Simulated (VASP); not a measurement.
Input of a VASP 6.6.1 run:

The input INCAR:

```
PREC     = Accurate       # precision mode
ENCUT    = 500            # plane-wave cutoff, eV
EDIFF    = 1E-7           # SCF threshold, eV
ISMEAR   = 0              # smearing method
SIGMA    = 0.15           # smearing width, eV
LREAL    = F              # projectors in reciprocal space
LASPH    = T              # aspherical terms in the spheres
NELM     = 120            # most SCF steps
ALGO     = Normal         # electronic algorithm
ISIF     = 3              # what is computed and relaxed
LWAVE    = F              # write WAVECAR
LCHARG   = F              # write CHGCAR
GGA      = PE             # functional
IBRION   = 2              # ionic algorithm
NSW      = 36             # ionic steps
EDIFFG   = -0.08          # ionic threshold
GGA_COMPAT= F            
NELMIN   = 4
```

The input KPOINTS:

```
Automatic mesh
0
Gamma
  3 3 3
```

POSCAR

```
In3B2H3
1.0
    5.2371136400      0.0000000000      0.0000000000
   -2.6185568200      4.5354734500      0.0000000000
    0.0000000000      0.0000000000      4.1862689700
In B H
3 2 3
Direct
    0.6533320000      0.8266660000      0.0000000000
    0.1733340000      0.8266660000      0.0000000000
    0.1733340000      0.3466680000      0.0000000000
    0.0000000000      0.0000000000      0.5000000000
    0.6666666700      0.3333333300      0.0000000000
    0.0125490000      0.5062745000      0.5000000000
    0.4937255000      0.5062745000      0.5000000000
    0.4937255000      0.9874510000      0.5000000000
```

Potentials or basis: VASP PAW PBE potentials, release 64 (In_d, B, H).

The run is started by

```console
$ cat potpaw_PBE.64/In_d/POTCAR potpaw_PBE.64/B/POTCAR potpaw_PBE.64/H/POTCAR > POTCAR
$ mpirun -np 1 vasp_std > vasp.out
```

Question: Estimate the relaxed cell.

Answer: a = 6.654 Å, b = 6.654 Å, c = 2.793 Å, α = 90.00°, β = 90.00°, γ = 120.00°.

Question: What does it give for the relaxed volume?

Answer: 13.39 Å³/atom.

Stress tensor (GPa, compression positive):
```
-0.15  0.00  0.00
 0.00 -0.15  0.00
 0.00  0.00 -0.48
```

Caveat: the k points lie up to 0.75 Å⁻¹ apart in the final cell; a cell axis changed by over 15 % at a fixed basis, so the end point is rough.

The PBE cell relaxation behind this (8 atoms in its input) took 19 min on one MPI rank of Intel Xeon 8259CL. The host was shared with other jobs, which can slow a run.
